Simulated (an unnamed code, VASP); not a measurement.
## One calculation of Ta3Si2, two programs

```
Ta Si
1.0
     1.72395    0.99532    8.50211
    -1.72395    0.99532    8.50211
     0.00000   -1.99064    8.50211
Ta Si
3 2
Direct
  0.00000 0.00000 0.00000
  0.20761 0.20761 0.20761
  0.79239 0.79239 0.79239
  0.39645 0.39645 0.39645
  0.60355 0.60355 0.60355
```

Alike in both runs: functional PBE; k mesh 12 × 12 × 12; occupations gaussian, width 0.1 eV; no spin polarisation.

The unnamed code relaxed the structure, and its values are those at the end. VASP's run is a single point on that final structure, the one shown.

```csv
,VASP,unnamed code
version,VASP 6.6.1,unnamed code
potentials or method,"VASP PAW PBE potentials, release 64 (Ta_pv, Si)","scalar-relativistic, plane waves, PAW"
plane-wave cutoff (eV),520,420
valence electrons in the cell,41,47
```

```tsv
	VASP	unnamed code	unnamed code less VASP
gap on the k mesh at the Fermi level (eV)	none	none	-
pressure (GPa)	0.1	0.0	-0.09
rms of the force components (eV/Å)	0.009	0.002	-0.0073
```

A gap of «none» marks a metal or a gap that the smearing closes. VASP's potentials hold 41 valence electrons a cell and the unnamed code's 47, so a difference there can come from the potentials and not from the codes.

Neither program's run includes spin-orbit coupling.
